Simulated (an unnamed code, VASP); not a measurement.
# Ag4Pb in VASP and in the unnamed code

```xyz
5
Lattice="0.0000 4.8648 0.0000 4.8648 0.0000 0.0000 2.4324 2.4324 -4.5990" Properties=species:S:1:pos:R:3 pbc="T T T"
Ag    2.4324    2.4324   -2.3455
Ag    4.8648    4.8648   -2.2535
Ag    0.0000    2.4324    0.0000
Ag    2.4324    0.0000    0.0000
Pb    0.0000    0.0000    0.0000
```

Alike in both runs: task single point; functional PBE0; k mesh 3 × 3 × 3; no spin polarisation.

|  | VASP | unnamed code |
| --- | --- | --- |
| version | VASP 6.6.1 | unnamed code |
| potentials or method | VASP PAW PBE potentials, release 64 (Ag, Pb_d) | PAW plane waves |
| plane-wave cutoff (eV) | 520 | 420 |
| occupations | fermi-dirac, width 0.1 eV | fermi-dirac |
| valence electrons in the cell | 58 | 90 |

|  | VASP | unnamed code | unnamed code less VASP |
| --- | --- | --- | --- |
| pressure (GPa) | 28.8 | 28.8 | 0.00 |
| traceless stress, the component that is largest in VASP (GPa) | 16.47 | 16.43 | -0.035 |
| rms of the force components (eV/Å) | 2.704 | 2.687 | -0.0173 |

Atom by atom the forces differ by 0.017 eV/Å (rms over components). Both programs put the cell under a high pressure, so it lies far from rest at this level. VASP's potentials hold 58 valence electrons a cell and the unnamed code's 90, so a difference there can come from the potentials and not from the codes. The unnamed code's warnings: stress exchange threshold loose, stress scf threshold loose.

The k mesh is coarse, so the values compare programs but aren't converged. Spin-orbit coupling is off throughout.
